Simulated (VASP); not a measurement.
HfS4, 5 atoms in the cell. It takes space group Im-3m (No. 229, cubic). Conventional cell: a = 5.967 Å, b = 5.967 Å, c = 5.967 Å, α = 90.00°, β = 90.00°, γ = 90.00°. Within 3.4 Å of Hf (site symmetry m-3m) lie 8 S at 2.58 Å. Within 3.4 Å of S (site symmetry -3m) lie 2 Hf at 2.58 Å and 6 S at 2.98 Å. The cell was generated, and may not be a known phase.

```yaml
Program: VASP 6.6.1
Task: single point
Functional: PBE
Potentials_or_basis: VASP PAW PBE potentials, release 64 (Hf_pv, S)
Cutoff: 500 eV
k_mesh: 10 × 10 × 10
Occupations: gaussian, width 0.1 eV
Spin: no spin polarisation
Dipole_correction: no
Further_INCAR_settings: ALGO = Normal; EDIFF = 1e-06; NBANDS = 25
```

Potentials or basis: VASP PAW PBE potentials, release 64 (Hf_pv, S).

Run with:

```sh
$ cat potpaw_PBE.64/Hf_pv/POTCAR potpaw_PBE.64/S/POTCAR > POTCAR
$ mpirun -np 1 vasp_std > vasp.out
```

Hardware: 1 thread of Intel Xeon 8481C, with other jobs on the host.

Q: Estimate the wall time of this run.

A: Wall time 3.4 min on 1 thread of Intel Xeon 8481C, on a shared host, peak memory 0.29 GiB. Counts: scf iterations 14, k points 47.
